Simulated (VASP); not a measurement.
Ge, 2 atoms in the cell. It takes space group I4_1/amd (No. 141, tetragonal). The conventional cell has a = 5.292 Å, b = 5.292 Å, c = 2.666 Å, α = 90.00°, β = 90.00°, γ = 90.00°. Ge (site symmetry -4m2) has 10 Ge at 2.67 to 3.32 Å within 3.5 Å.  This cell differs from its parent crystal: ratio of the length along z to the lengths across it x 0.92, volume and fractional coordinates fixed.

* Program: VASP 6.6.1
* Task: single point
* Functional: r2SCAN
* Potentials or basis: VASP PAW PBE potentials, release 64 (Ge_d)
* Cutoff: 550 eV
* k mesh: 26 × 26 × 26
* Occupations: gaussian, width 0.15 eV
* Spin: no spin polarisation
* Dipole correction: no
* Further INCAR settings: ALGO = Normal; EDIFF = 1e-06; NBANDS = 21

Potentials or basis: VASP PAW PBE potentials, release 64 (Ge_d).

Launch:

```sh
$ cat potpaw_PBE.64/Ge_d/POTCAR > POTCAR
$ cp INCAR.step1 INCAR
$ mpirun -np 4 vasp_std > vasp.out
$ cp INCAR.step2 INCAR
$ mpirun -np 4 vasp_std > vasp.out
```

Hardware: 4 MPI ranks on Intel(R) Xeon(R) Platinum 8488C (Sapphire Rapids), with other jobs on the host.

**Question.** How long does it take, and how much memory?

**Answer.** It took 16 min on 4 MPI ranks on Intel(R) Xeon(R) Platinum 8488C (Sapphire Rapids), on a shared host, peak memory 0.89 GiB a rank. Counts: k points 1330.
